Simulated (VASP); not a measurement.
Input of a VASP 6.6.1 run:

The input POSCAR:

```
Fe
1.0
   -2.8093509569      2.8083034320      1.2007420690
    2.8083034320     -2.8093509569      1.2007420690
    1.4994418958      1.4994418958     -1.2026606127
Fe
2
Direct
    0.9999810409      0.0000189591      1.0000000000
    0.7500189591      0.2499810409      0.5000000000
```

The input INCAR.step1:

```
  ALGO = Normal
  EDIFF = 1E-4
  ENCUT = 520
  GGA = PE
  ISMEAR = -1
  ISYM = 0
  LASPH = True
  LCHARG = False
  LREAL = False
  LWAVE = True
  NBANDS = 15
  NELM = 100
  PREC = Accurate
  SIGMA = 0.1
```

File INCAR.step2:

```
  ALGO = Normal
  EDIFF = 1E-7
  ENCUT = 520
  ISIF = 2
  ISMEAR = -1
  ISTART = 1
  ISYM = 0
  LASPH = True
  LCHARG = False
  LMIXTAU = True
  LREAL = False
  LWAVE = False
  METAGGA = R2SCAN
  NBANDS = 15
  NELM = 100
  PREC = Accurate
  SIGMA = 0.1
```

File KPOINTS:

```
k-points
0
Gamma
  14 14 10
```

Potentials or basis: VASP PAW PBE potentials, release 64 (Fe).

The run is started by

```bash
$ cat potpaw_PBE.64/Fe/POTCAR > POTCAR
$ cp INCAR.step1 INCAR
$ mpirun -np 1 vasp_std > vasp.out
$ cp INCAR.step2 INCAR
$ mpirun -np 1 vasp_std > vasp.out
```

(1) Predict the band gap on the k mesh.

(2) Estimate the pressure.

Answers

(1) zero (bands 8 and 9 overlap by 2.09 eV).

(2) 0.5 GPa.

Caveat: the PAW data sets were made with another functional, which shifts forces and pressure a little; the run has no spin polarisation.

Cost: the r2SCAN single point behind this (2 atoms in its input) took 7 min of wall time on one MPI rank of Intel Xeon 6975P-C (Granite Rapids). The host was shared with other jobs.
